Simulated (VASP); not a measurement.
# Si3N4 (P31c) in VASP: notebook, part 2 of 2

VASP 6.6.1.

## Step 3: Electric field gradients, r2SCAN

The input, POSCAR:

```
Si3N4
1.0
    7.7853000000      0.0000000000      0.0000000000
   -3.8926500000      6.7422675761      0.0000000000
    0.0000000000      0.0000000000      5.6431000000
Si N
12 16
Direct
    0.0823915753      0.5119873904      0.6830241054
    0.4880126096      0.5704041849      0.6830241054
    0.4295958151      0.9176084247      0.6830241054
    0.5119873904      0.0823915753      0.1830241054
    0.5704041849      0.4880126096      0.1830241054
    0.9176084247      0.4295958151      0.1830241054
    0.2535015908      0.1674893085      0.4754958725
    0.8325106915      0.0860122823      0.4754958725
    0.9139877177      0.7464984092      0.4754958725
    0.1674893085      0.2535015908      0.9754958725
    0.0860122823      0.8325106915      0.9754958725
    0.7464984092      0.9139877177      0.9754958725
    0.0000000000      0.0000000000      0.4764225587
    0.0000000000      0.0000000000     -0.0235774413
    0.3333333333      0.6666666667      0.6259883648
    0.6666666667      0.3333333333      0.1259883648
    0.6556892522      0.6101497419      0.4558555715
    0.3898502581      0.0455395103      0.4558555715
    0.9544604897      0.3443107478      0.4558555715
    0.6101497419      0.6556892522      0.9558555715
    0.0455395103      0.3898502581      0.9558555715
    0.3443107478      0.9544604897      0.9558555715
    0.3153877306      0.3186699841      0.7220541427
    0.6813300159     -0.0032822535      0.7220541427
    1.0032822535      0.6846122694      0.7220541427
    0.3186699841      0.3153877306      0.2220541427
   -0.0032822535      0.6813300159      0.2220541427
    0.6846122694      1.0032822535      0.2220541427
```

The input, INCAR.step1:

```
  ALGO = Normal
  EDIFF = 1E-4
  ENCUT = 520
  GGA = PE
  ISMEAR = -1
  LASPH = True
  LCHARG = False
  LREAL = Auto
  LWAVE = True
  NBANDS = 84
  NELM = 100
  PREC = Accurate
  SIGMA = 0.02
```

The input, INCAR.step2:

```
  ALGO = Normal
  EDIFF = 1E-8
  ENCUT = 520
  ISIF = 2
  ISMEAR = -1
  ISTART = 1
  LASPH = True
  LCHARG = False
  LEFG = True
  LMIXTAU = True
  LREAL = Auto
  LWAVE = False
  METAGGA = R2SCAN
  NBANDS = 84
  NELM = 100
  PREC = Accurate
  SIGMA = 0.02
```

The input, KPOINTS:

```
k-points
0
Gamma
  4 4 5
```

Potentials or basis: VASP PAW PBE potentials, release 64 (Si, N).

Run with:

```console
cat potpaw_PBE.64/Si/POTCAR potpaw_PBE.64/N/POTCAR > POTCAR
cp INCAR.step1 INCAR
mpirun -np 1 vasp_std > vasp.out
cp INCAR.step2 INCAR
mpirun -np 1 vasp_std > vasp.out
```

OUTCAR:

```text
EDIFF = 1E-8
   ENCUT = 520
   ISIF = 2
   ISMEAR = -1
   ISTART = 1
   LASPH = True
   LREAL = Auto
   METAGGA = R2SCAN
   NELM = 100
   PREC = Accurate

 ion  position               nearest neighbor table
   1  0.082  0.512  0.683-  15 1.74  19 1.74  25 1.75  21 1.76  10 2.92   2 2.96   3 2.96   9 2.97
                            11 2.98   6 3.03   6 3.03   8 3.11
   2  0.488  0.570  0.683-  15 1.74  17 1.74  23 1.75  20 1.76  12 2.92   1 2.96   3 2.96   7 2.97
                            10 2.98   5 3.03   5 3.03   9 3.11
   3  0.430  0.918  0.683-  15 1.74  18 1.74  24 1.75  22 1.76  11 2.92   2 2.96   1 2.96   8 2.97
                            12 2.98   4 3.03   4 3.03   7 3.11
   4  0.512  0.082  0.183-  16 1.74  22 1.74  28 1.75  18 1.76   7 2.92   6 2.96   5 2.96  12 2.97
                             8 2.98   3 3.03   3 3.03  11 3.11
   5  0.570  0.488  0.183-  16 1.74  20 1.74  26 1.75  17 1.76   9 2.92   6 2.96   4 2.96  10 2.97
                             7 2.98   2 3.03   2 3.03  12 3.11
   6  0.918  0.430  0.183-  16 1.74  21 1.74  27 1.75  19 1.76   8 2.92   5 2.96   4 2.96  11 2.97
                             9 2.98   1 3.03   1 3.03  10 3.11
   7  0.254  0.167  0.475-  23 1.73  13 1.74  26 1.74  18 1.75   4 2.92   2 2.97   5 2.98   8 3.01
                             9 3.01  10 3.05  10 3.05   3 3.11
   8  0.833  0.086  0.475-  24 1.73  13 1.74  28 1.74  19 1.75   6 2.92   3 2.97   4 2.98   7 3.01
                             9 3.01  12 3.05  12 3.05   1 3.11
   9  0.914  0.746  0.475-  25 1.73  13 1.74  27 1.74  17 1.75   5 2.92   1 2.97   6 2.98   8 3.01
[... 9 lines left out ...]
  15  0.333  0.667  0.626-   3 1.74   1 1.74   2 1.74
  16  0.667  0.333  0.126-   6 1.74   4 1.74   5 1.74
  17  0.656  0.610  0.456-   2 1.74   9 1.75   5 1.76
[... 1415 lines left out ...]
   1       5.818    -6.664     0.846   -12.381     1.129    -4.755
   2     -14.266    13.420     0.846     0.786     3.553     3.355
   3       7.179    -8.025     0.846    11.595    -4.682     1.400
   4       7.179    -8.025     0.846   -11.595    -4.682    -1.400
   5       5.818    -6.664     0.846    12.381     1.129     4.755
   6     -14.266    13.419     0.846    -0.786     3.553    -3.355
[... 20 lines left out ...]
  27     -26.676    13.384    13.292   -16.034   -22.525    -6.670
  28      17.255   -30.547    13.292    -9.331     5.486    22.843
---------------------------------------------------------------------

 Electric field gradients after diagonalization (V/A^2)
 (convention: |V_zz| > |V_xx| > |V_yy|)
----------------------------------------------------------------------
 ion       V_xx      V_yy      V_zz     asymmetry (V_yy - V_xx)/ V_zz
----------------------------------------------------------------------
   1      14.354     0.706   -15.060       0.906
   2      14.354     0.706   -15.060       0.906
   3      14.354     0.706   -15.060       0.906
   4      14.354     0.706   -15.060       0.906
   5      14.354     0.706   -15.060       0.906
   6      14.354     0.706   -15.060       0.906
[... 20 lines left out ...]
  27      23.468    18.756   -42.224       0.112
  28      23.468    18.756   -42.224       0.112
----------------------------------------------------------------------

           NMR quadrupolar parameters

 Cq : quadrupolar parameter    Cq=e*Q*V_zz/h
 eta: asymmetry parameters     (V_yy - V_xx)/ V_zz
 Q  : nuclear electric quadrupole moment in mb (millibarn)
----------------------------------------------------------------------
 ion       Cq(MHz)       eta       Q (mb)
----------------------------------------------------------------------
   1      -0.036       0.906       1.000
   2      -0.036       0.906       1.000
   3      -0.036       0.906       1.000
   4      -0.036       0.906       1.000
   5      -0.036       0.906       1.000
   6      -0.036       0.906       1.000
[... 20 lines left out ...]
  27      -0.102       0.112       1.000
  28      -0.102       0.112       1.000
----------------------------------------------------------------------
```

Wall time 13 min (1 thread of Intel Xeon 6975P-C (Granite Rapids), shared host); peak memory 0.54 GiB.

Results:

* Free energy: -288.2085 eV
* Pressure: -3.5 GPa
* Largest force: 0.169 eV/Å
* Band gap on the k mesh: 5.29 eV (least direct gap 5.35 eV)
* Largest electric field gradient by atom: Si -15.1, +9.0 (each value once); N -54.1, -35.1, -43.3, -42.2 (each value once) V/Å²

Forces on the atoms (eV/Å):
```
Si  -0.089  0.062  0.009
Si  -0.009 -0.108  0.009
Si   0.098  0.046  0.009
Si   0.098 -0.046  0.009
Si  -0.089 -0.062  0.009
Si  -0.009  0.108  0.009
Si  -0.020  0.027  0.006
Si  -0.013 -0.031  0.006
Si   0.033  0.004  0.006
Si   0.033 -0.004  0.006
Si  -0.020 -0.027  0.006
Si  -0.013  0.031  0.006
N    0.000  0.000 -0.006
N    0.000  0.000 -0.006
N    0.000  0.000  0.169
N    0.000  0.000  0.169
N    0.027 -0.019 -0.025
N    0.003  0.033 -0.025
N   -0.030 -0.014 -0.025
N   -0.030  0.014 -0.025
N    0.027  0.019 -0.025
N    0.003 -0.033 -0.025
N   -0.071  0.022 -0.044
N    0.016 -0.073 -0.044
N    0.055  0.050 -0.044
N    0.055 -0.050 -0.044
N   -0.071 -0.022 -0.044
N    0.016  0.073 -0.044
```

Levels at points of the mesh, in eV from the valence-band top:
| k point | band 60 | band 61 | band 62 | band 63 | band 64 | band 65 | band 66 | band 67 | band 68 | band 69 |
| --- | --- | --- | --- | --- | --- | --- | --- | --- | --- | --- |
| (0.00, 0.00, 0.00) | -0.74 | -0.74 | -0.72 | -0.38 | -0.06 | 5.29 | 5.29 | 5.49 | 6.01 | 6.01 |
| (0.50, 0.00, 0.00) | -1.03 | -0.86 | -0.69 | -0.57 | 0.00 | 5.60 | 5.84 | 5.96 | 6.30 | 6.45 |

Electric field gradients, principal values (V/Å²):
| atom | least | middle | greatest (by size) |
| --- | --- | --- | --- |
| 1 Si | 0.706 | 14.354 | -15.060 |
| 2 Si | 0.706 | 14.354 | -15.060 |
| 3 Si | 0.706 | 14.354 | -15.060 |
| 4 Si | 0.706 | 14.354 | -15.060 |
| 5 Si | 0.706 | 14.354 | -15.060 |
| 6 Si | 0.706 | 14.354 | -15.060 |
| 7 Si | -1.286 | -7.679 | 8.965 |
| 8 Si | -1.286 | -7.679 | 8.965 |
| 9 Si | -1.286 | -7.679 | 8.965 |
| 10 Si | -1.286 | -7.679 | 8.965 |
| 11 Si | -1.286 | -7.679 | 8.965 |
| 12 Si | -1.286 | -7.679 | 8.965 |
| 13 N | 27.026 | 27.027 | -54.053 |
| 14 N | 27.026 | 27.027 | -54.053 |
| 15 N | 17.554 | 17.556 | -35.110 |
| 16 N | 17.554 | 17.556 | -35.110 |
| 17 N | 19.192 | 24.086 | -43.278 |
| 18 N | 19.192 | 24.086 | -43.279 |
| 19 N | 19.192 | 24.086 | -43.278 |
| 20 N | 19.192 | 24.086 | -43.278 |
| 21 N | 19.192 | 24.086 | -43.279 |
| 22 N | 19.192 | 24.086 | -43.278 |
| 23 N | 18.755 | 23.468 | -42.223 |
| 24 N | 18.756 | 23.468 | -42.224 |
| 25 N | 18.756 | 23.468 | -42.224 |
| 26 N | 18.755 | 23.468 | -42.223 |
| 27 N | 18.756 | 23.468 | -42.224 |
| 28 N | 18.756 | 23.468 | -42.224 |

Caveat: the cell stands under tension; without QUAD_EFG the Cq values of the log hold for a quadrupole moment of 1 mb, not for the nuclei; the PAW data sets were made with another functional, which shifts forces and pressure a little; an odd mesh through Γ misses points on the zone boundary, where band edges can lie.
